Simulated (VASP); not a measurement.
Set up this calculation in VASP 6.6.1, as the native input.

- Task: single point
- Functional: PBEsol
- Potentials or basis: VASP PAW PBE potentials, release 64 (O)
- Cutoff: 600 eV
- k mesh: 7 × 7 × 5
- Occupations: fermi-dirac, width 0.1 eV
- Spin: no spin polarisation
- Dipole correction: no
- Further INCAR settings: ALGO = Normal; EDIFF = 1e-06; NBANDS = 13

The structure of O lies in POSCAR:

```
O
1.0
    2.8128658030     -1.6399481647      0.0000000000
    2.8128658030      1.6399481647      0.0000000000
   -2.3621290464      0.0000000000      3.5977594983
O
2
Direct
    0.0254540000      0.0254540000      0.1555740000
    0.9745460000      0.9745460000      0.8444260000
```

One way to write it, as run:

INCAR

```
  PREC = Accurate
  ENCUT = 600
  EDIFF = 1E-6
  ISMEAR = -1
  SIGMA = 0.1
  LREAL = False
  LASPH = True
  NELM = 120
  ALGO = Normal
  ISIF = 2
  LWAVE = False
  LCHARG = False
  GGA = PS
  NBANDS = 13
  GGA_COMPAT = False
```

KPOINTS

```
regular mesh
0
Gamma
  7 7 5
```

Potentials or basis: VASP PAW PBE potentials, release 64 (O).

Command:

```sh
$ cat potpaw_PBE.64/O/POTCAR > POTCAR
$ mpirun -np 1 vasp_std > vasp.out
```

It gave:

The pressure is 1.2 GPa and the largest force is 1.722 eV/Å. The band gap on the k mesh is zero (bands 6 and 7 overlap by 0.31 eV).

Caveat: the standard files for N, O and F lose accuracy on very short bonds; spin is off for a triplet molecule; the stress differs along the axes, from -3 to 6 GPa; this functional lacks dispersion, which holds the molecules together, so the pressure and a relaxed volume are unreliable; the PAW data sets were made with another functional, which shifts forces and pressure a little.

It took 35 s on 1 thread of Intel Xeon 8481C, with other jobs on the host, peak memory 0.17 GiB.
